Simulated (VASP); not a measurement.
# AsAu (zincblende type) (F-43m) in VASP: electric field gradients with PBE

Aim: the electric field gradients of AsAu (zincblende type) with PBE.

All numbers are computed with VASP 6.6.1; they aren't measurements. Logs are shortened: lines on timing, memory, paths and dates and some standing lists are left out, and cuts for length are marked.

## Step 1: The cell of the first run

The structure is cubic, space group F-43m (No. 216). The conventional cell has a = 5.722 Å, b = 5.722 Å, c = 5.722 Å, α = 90.00°, β = 90.00°, γ = 90.00°. Au (site symmetry -43m) has 4 As at 2.48 Å within 3.3 Å. Within 3.3 Å of As (site symmetry -43m) lie 4 Au at 2.48 Å.

## Step 2: Electric field gradients, PBE (23.42 Å³/atom)

File INCAR:

```
PREC = Accurate ; ENCUT = 400
EDIFF = 1E-8 ; ISMEAR = -1
SIGMA = 0.08 ; LREAL = F
LASPH = T ; NELM = 120
ALGO = Normal ; ISIF = 2
LWAVE = F ; LCHARG = F
GGA = PE ; LEFG = T
NBANDS = 15 ; GGA_COMPAT = F
```

File KPOINTS:

```
regular mesh
0
Gamma
  11 11 11
```

File POSCAR:

```
AsAu
1.0
    0.0000000000      2.8611770421      2.8611770421
    2.8611770421      0.0000000000      2.8611770421
    2.8611770421      2.8611770421      0.0000000000
Au As
1 1
Direct
    0.0000000000      0.0000000000      0.0000000000
    0.2500000000      0.2500000000      0.2500000000
```

Potentials or basis: VASP PAW PBE potentials, release 64 (Au, As).

Run with:

```console
cat potpaw_PBE.64/Au/POTCAR potpaw_PBE.64/As/POTCAR > POTCAR
mpirun -np 1 vasp_std > vasp.out
```

OUTCAR:

```text
PREC = Accurate
   ENCUT = 400
   EDIFF = 1E-8
   ISMEAR = -1
   LREAL = F
   LASPH = T
   NELM = 120
   ISIF = 2
   GGA = PE

 ion  position               nearest neighbor table
   1  0.000  0.000  0.000-   2 2.48   2 2.48   2 2.48   2 2.48
   2  0.250  0.250  0.250-   1 2.48   1 2.48   1 2.48   1 2.48

  LATTYP: Found a face centered cubic cell.
 ALAT       =     5.7223540842

  Lattice vectors:

 A1 = (   0.0000000000,   2.8611770421,   2.8611770421)
 A2 = (   2.8611770421,   0.0000000000,   2.8611770421)
 A3 = (   2.8611770421,   2.8611770421,   0.0000000000)

Analysis of symmetry for initial positions (statically):
=====================================================================
 Subroutine PRICEL returns:
 Original cell was already a primitive cell.

 Routine SETGRP: Setting up the symmetry group for a
 face centered cubic supercell.

 Subroutine GETGRP returns: Found 24 space group operations
 (whereof 24 operations were pure point group operations)
 out of a pool of 48 trial point group operations.

The static configuration has the point symmetry T_d .

Analysis of symmetry for dynamics (positions and initial velocities):
=====================================================================
 Subroutine PRICEL returns:
 Original cell was already a primitive cell.

 Routine SETGRP: Setting up the symmetry group for a
 face centered cubic supercell.

 Subroutine GETGRP returns: Found 24 space group operations
 (whereof 24 operations were pure point group operations)
 out of a pool of 48 trial point group operations.

The dynamic configuration has the point symmetry T_d .

 Subroutine INISYM returns: Found 24 space group operations
 (whereof 24 operations are pure point group operations),
 and found     1 'primitive' translations

----------------------------------------------------------------------------------------

                                     Primitive cell

  volume of cell :      46.8451

  direct lattice vectors                    reciprocal lattice vectors
     0.000000000  2.861177042  2.861177042    -0.174753255  0.174753255  0.174753255
     2.861177042  0.000000000  2.861177042     0.174753255 -0.174753255  0.174753255
     2.861177042  2.861177042  0.000000000     0.174753255  0.174753255 -0.174753255

  length of vectors
     4.046315377  4.046315377  4.046315377     0.302681516  0.302681516  0.302681516

  position of ions in fractional coordinates (direct lattice)
     0.000000000  0.000000000  0.000000000
     0.250000000  0.250000000  0.250000000

  ion indices of the primitive-cell ions
   primitive index   ion index
                 1           1
                 2           2

----------------------------------------------------------------------------------------

 KPOINTS: regular mesh

Automatic generation of k-mesh.
 Grid dimensions read from file:
 generate k-points for:   11   11   11

 Generating k-lattice:

  Cartesian coordinates                     Fractional coordinates (reciprocal lattice)
    -0.015886660  0.015886660  0.015886660     0.090909091  0.000000000  0.000000000
     0.015886660 -0.015886660  0.015886660     0.000000000  0.090909091  0.000000000
     0.015886660  0.015886660 -0.015886660     0.000000000  0.000000000  0.090909091

  Length of vectors
     0.027516501  0.027516501  0.027516501

  Shift w.r.t. Gamma in fractional coordinates (k-lattice)
     0.000000000  0.000000000  0.000000000

 Subroutine IBZKPT returns following result:
 ===========================================

 Found     56 irreducible k-points:

 Following reciprocal coordinates:
            Coordinates               Weight
  0.000000  0.000000  0.000000      1.000000
  0.090909  0.000000  0.000000      8.000000
  0.181818  0.000000  0.000000      8.000000
  0.272727  0.000000  0.000000      8.000000
  0.363636  0.000000  0.000000      8.000000
  0.454545  0.000000  0.000000      8.000000
[... 16 lines left out ...]
 -0.272727  0.181818  0.000000     24.000000
 -0.181818  0.181818  0.000000     12.000000
 [... further k-points ...]
   k-points           NKPTS =     56   k-points in BZ     NKDIM =     56   number of bands    NBANDS=     15
   number of dos      NEDOS =    301   number of ions     NIONS =      2
   total plane-waves  NPLWV =  21952
   dimension x,y,z NGX =    28 NGY =   28 NGZ =   28
   dimension x,y,z NGXF=    56 NGYF=   56 NGZF=   56
   ions per type =               1   1
   NGX,Y,Z   is equivalent  to a cutoff of  11.50, 11.50, 11.50 a.u.
   NGXF,Y,Z  is equivalent  to a cutoff of  23.01, 23.01, 23.01 a.u.
 SYSTEM =  unknown system
   PREC   = accura    normal or accurate (medium, high low for compatibility)
   ISTART =      0    job   : 0-new  1-cont  2-samecut
   ICHARG =      2    charge: 1-file 2-atom 10-const
   ISPIN  =      1    spin polarized calculation?
   LNONCOLLINEAR =      F non collinear calculations
   LSORBIT =      F    spin-orbit coupling
   LASPH  =      T    aspherical Exc in radial PAW
   ENCUT  =  400.0 eV  29.40 Ry    5.42 a.u.   6.60  6.60  6.60*2*pi/ulx,y,z
   NELM   =    120;   NELMIN=  2; NELMDL= -5     # of ELM steps
   EDIFF  = 0.1E-07   stopping-criterion for ELM
   LREAL  =      F    real-space projection
   EDIFFG = 0.1E-06   stopping-criterion for IOM
   NSW    =      0    number of steps for IOM
   IBRION =     -1    ionic relax: 0-MD 1-quasi-New 2-CG
   NFREE  =      0    steps in history (QN), initial steepest desc. (CG)
   ISIF   =      2    stress and relaxation
   ISYM   =      2    0-nonsym 1-usesym 2-fastsym
   POTIM  = 0.5000    time-step for ionic-motion
   TEBEG  =    0.0;   TEEND  =   0.0 temperature during run
   PSTRESS=    0.0 pullay stress
   NELECT =      16.0000    total number of electrons
   NUPDOWN=      -1.0000    fix difference up-down
   EMIN   =  10.00;   EMAX   =-10.00  energy-range for DOS
   EFERMI =   0.00;   METHOD = LEGACY
   ISMEAR =    -1;   SIGMA  =   0.08  broadening in eV -4-tet -1-fermi 0-gaus
   EFERMI_NEDOS =   21; number of points for ismear=-14 and -15
   IALGO  =     38    algorithm
   IMIX   =      4    mixing-type and parameters
     AMIX     =   0.40;   BMIX     =  1.00
     AMIX_MAG =   1.60;   BMIX_MAG =  1.00
  volume/ion in A,a.u.               =      23.42       158.06
  Fermi-wavevector in a.u.,A,eV,Ry     =   1.144353  2.162514 17.817432  1.309544
  Thomas-Fermi vector in A             =   2.281045
   LORBIT       =      0    0 simple, 1 ext, 2 COOP (PROOUT), +10 PAW based schemes
   GGA     = PE    functional components
   LHFCALC =     F    Hartree Fock is set to
   AEXX    =    0.0000 exact exchange contribution
   IVDW    =     0    specifies the selected vdW correction
   LEPSILON=     F    determine dielectric tensor
   LRPA    =     F    only Hartree local field effects (RPA)
 non-spin polarized calculation
  energy-cutoff  :      400.00
  volume of cell :       46.85
 maximum number of plane-waves:       881
   NGX = 13   NGY = 13   NGZ = 13

 number of electron      15.9999999 magnetization

 Free energy of the ion-electron system (eV)
  ---------------------------------------------------
  ext. energy  EPLUGINS =         0.00000000
  ---------------------------------------------------
  free energy    TOTEN  =        -7.41214809 eV

  energy without entropy =       -7.38584940  energy(sigma->0) =       -7.39899875

 E-fermi :   4.8200     XC(G=0):  -9.9843

 val. band max:        4.7870967295   @ k =  -0.1818   0.1818   0.0000
 cond. band min:       4.8208911590   @ k =  -0.2727   0.3636   0.0909
 fundamental gap:      0.0337944295
 Fermi energy:         4.8200122088

 k-point     1 :       0.0000    0.0000    0.0000
  band No.  band energies     occupation
      1      -7.6249      2.00000
      2      -1.0874      2.00000
      3      -1.0874      2.00000
      4      -1.0874      2.00000
      5       0.3357      2.00000
      6       0.3357      2.00000
      7       6.7161      0.00000
      8       7.7001      0.00000
      9       7.7001      0.00000
     10       7.7001      0.00000
     11      11.3402      0.00000
     12      11.3402      0.00000
     13      11.3402      0.00000
     14      14.8899      0.00000
[... 401 lines left out ...]
      2      -1.1446      2.00000
      3      -0.8481      2.00000
      4      -0.8273      2.00000
      5       0.2411      2.00000
      6       0.4306      2.00000
      7       3.5971      2.00000
      8       4.7871      1.20287
      9       6.7668      0.00000
     10       9.3274      0.00000
     11      11.5595      0.00000
     12      12.1619      0.00000
     13      12.3982      0.00000
     14      15.5080      0.00000
     15      17.6152      0.00000

 [... further k-points ...]

------------------------ aborting loop because EDIFF is reached ----------------------------------------

  FORCE on cell =-STRESS in cart. coord.  units (eV):
  Direction    XX          YY          ZZ          XY          YZ          ZX
  --------------------------------------------------------------------------------------
  -------------------------------------------------------------------------------------
  Total        1.4959545      1.4959545      1.4959545      0.0000000      0.0000000     -0.0000000
  in kB       51.1640351     51.1640351     51.1640351      0.0000000      0.0000000     -0.0000000
  external PRESSURE =      51.1640351 kB  Pullay stress =       0.0000000 kB

 VOLUME and BASIS-vectors are now :
 -----------------------------------------------------------------------------
  energy-cutoff  :      400.00
  volume of cell :       46.85
      direct lattice vectors                 reciprocal lattice vectors
     0.000000000  2.861177042  2.861177042    -0.174753255  0.174753255  0.174753255
     2.861177042  0.000000000  2.861177042     0.174753255 -0.174753255  0.174753255
     2.861177042  2.861177042  0.000000000     0.174753255  0.174753255 -0.174753255

 POSITION                                       TOTAL-FORCE (eV/Angst)
 -----------------------------------------------------------------------------------
      0.00000      0.00000      0.00000        -0.000000     -0.000000     -0.000000
      1.43059      1.43059      1.43059         0.000000      0.000000      0.000000
 -----------------------------------------------------------------------------------
    total drift:                               -0.000000     -0.000000     -0.000000

  FREE ENERGIE OF THE ION-ELECTRON SYSTEM (eV)
  ---------------------------------------------------
  free  energy   TOTEN  =        -7.4121480928 eV

  energy  without entropy=       -7.3858493976  energy(sigma->0) =       -7.39899875

 Electric field gradients (V/A^2)
---------------------------------------------------------------------
 ion       V_xx      V_yy      V_zz      V_xy      V_xz      V_yz
---------------------------------------------------------------------
   1      -0.000    -0.000    -0.000     0.001     0.001     0.001
   2       0.000     0.000    -0.000    -0.000    -0.000    -0.000
---------------------------------------------------------------------

 Electric field gradients after diagonalization (V/A^2)
 (convention: |V_zz| > |V_xx| > |V_yy|)
----------------------------------------------------------------------
 ion       V_xx      V_yy      V_zz     asymmetry (V_yy - V_xx)/ V_zz
----------------------------------------------------------------------
   1      -0.001    -0.001     0.001       0.000
   2       0.000     0.000    -0.001       0.000
----------------------------------------------------------------------

           NMR quadrupolar parameters

 Cq : quadrupolar parameter    Cq=e*Q*V_zz/h
 eta: asymmetry parameters     (V_yy - V_xx)/ V_zz
 Q  : nuclear electric quadrupole moment in mb (millibarn)
----------------------------------------------------------------------
 ion       Cq(MHz)       eta       Q (mb)
----------------------------------------------------------------------
   1       0.000       0.000       1.000
   2      -0.000       0.000       1.000
----------------------------------------------------------------------
```

Run time: 29 s. Hardware: 1 thread of Intel Xeon (Emerald Rapids), shared host; peak memory 0.17 GiB.

Results:

```
Free energy                             : -7.4121 eV
Pressure                                : 5.1 GPa
Band gap on the k mesh                  : zero (bands 8 and 9 overlap by 3.97 eV)
Largest electric field gradient by atom : under 0.05 V/Å² on every atom
```

Caveat: the cell stands under pressure; spin-orbit coupling is left out, which moves the levels of the heavy elements.

The gap in the log of VASP goes by the Fermi energy; the results here count the filled bands.